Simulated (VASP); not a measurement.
A run of VASP 6.6.1 is set up as follows.

INCAR

```
PREC     = Accurate       # precision mode
ENCUT    = 400            # plane-wave cutoff, eV
EDIFF    = 1E-6           # SCF threshold, eV
ISMEAR   = 0              # smearing method
SIGMA    = 0.04           # smearing width, eV
LREAL    = F              # projectors in reciprocal space
LASPH    = T              # aspherical terms in the spheres
NELM     = 120            # most SCF steps
ALGO     = Normal         # electronic algorithm
ISIF     = 2              # what is computed and relaxed
LWAVE    = F              # write WAVECAR
LCHARG   = F              # write CHGCAR
LDIPOL   = T            
IDIPOL   = 3            
DIPOL    = 0.5 0.5 0.362
GGA      = PE             # functional
IVDW     = 13             # dispersion correction
NBANDS   = 20             # bands
GGA_COMPAT= F            
NELMDL   = -8
```

The input KPOINTS:

```
Automatic mesh
0
Gamma
  12 12 1
```

POSCAR

```
SnSe2
1.0
    3.7916620937      0.0000000000      0.0000000000
   -1.8958310468      3.2836756957      0.0000000000
    0.0000000000      0.0000000000     24.5400000000
Se Sn
2 1
Direct
    0.3333333333      0.6666666667      0.2968224428
    0.6666666667      0.3333333333      0.4281011808
    0.0000000000      0.0000000000      0.3624245382
```

Potentials or basis: VASP PAW PBE potentials, release 64 (Se, Sn_d).

Run with:

```console
$ cat potpaw_PBE.64/Se/POTCAR potpaw_PBE.64/Sn_d/POTCAR > POTCAR
$ mpirun -np 1 vasp_std > vasp.out
```

Problem. Estimate the largest force.

Solution. 0.019 eV/Å.

Problem. What does it give for the band gap on the k mesh?

Solution. 0.73 eV (least direct gap 1.11 eV).

Forces in eV/Å, atoms in the order of the input:
```
Se   0.000  0.000  0.004
Se   0.000  0.000 -0.019
Sn   0.000  0.000  0.016
```

Caveat: semilocal functionals underestimate gaps, and a narrow one can read as zero; spin-orbit coupling is left out, which moves the levels of the heavy elements.

Time and hardware: the PBE+D4 single point behind this (3 atoms in its input) needed 2.1 min on one MPI rank of Intel Xeon (Emerald Rapids). The host was shared with other jobs, which can slow a run.
